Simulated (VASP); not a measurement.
Here is a VASP 6.6.1 calculation.

The input INCAR:

```
SYSTEM = ErZnH
PREC     = Accurate       ! precision mode
ENCUT    = 600            ! plane-wave cutoff, eV
EDIFF    = 1E-6           ! SCF threshold, eV
ISMEAR   = -1             ! smearing method
SIGMA    = 0.05           ! smearing width, eV
LREAL    = .FALSE.        ! projectors in reciprocal space
LASPH    = .TRUE.         ! aspherical terms in the spheres
NELM     = 200            ! most SCF steps
ALGO     = Normal         ! electronic algorithm
ISIF     = 2              ! what is computed and relaxed
LWAVE    = .FALSE.        ! write WAVECAR
LCHARG   = .FALSE.        ! write CHGCAR
ISPIN    = 2              ! spin polarisation
MAGMOM   = 3 0 0          ! initial moments
LORBIT   = 11             ! projections on sites
LMAXMIX  = 6              ! l up to which the mixer works
GGA      = PE             ! functional
NBANDS   = 28             ! bands
GGA_COMPAT= .FALSE.
```

The input KPOINTS:

```
regular mesh
0
G
  5 5 3
  0 0 0
```

Contents of POSCAR:

```
ErZnH
1.0
    0.5706893703     -2.9224373284     -2.5639030256
    1.0799963813     -0.4395078373      3.7523810158
   -5.8031472117     -2.3564188155      1.3942383328
Er H Zn
1 1 1
Direct
    0.0000000000      0.0000000000      0.0000000000
    0.3333330000      0.6666670000      0.2500000000
    0.6666670000      0.3333330000      0.7500000000
```

Potentials or basis: VASP PAW PBE potentials, release 64 (Er, H, Zn).

Command:

```bash
$ cat potpaw_PBE.64/Er/POTCAR potpaw_PBE.64/H/POTCAR potpaw_PBE.64/Zn/POTCAR > POTCAR
$ mpirun -np 1 vasp_std > vasp.out
```

Question: Estimate the net moment.

Answer: 2.38 μB per cell.

Question: Predict the site moments.

Answer: Er +2.37; H -0.00; Zn -0.01 μB.

Forces in eV/Å, atoms in the order of the input:
```
Er  -2.212 -0.898  0.531
H    0.967  0.393 -0.232
Zn   1.245  0.506 -0.299
```

Caveat: the k points lie up to 0.37 Å⁻¹ apart; the magnetic or orbital state may not be the lowest; forces of over 1 eV/Å act on the atoms, so gaps and moduli don't describe the material at rest. The state reached can hang on the start; a lower one may exist.

Run time: the PBE single point behind this (3 atoms in its input) took 3.4 min of wall time on one MPI rank of AMD EPYC 7R43 (Zen 3). The host was shared, so the time is rough.
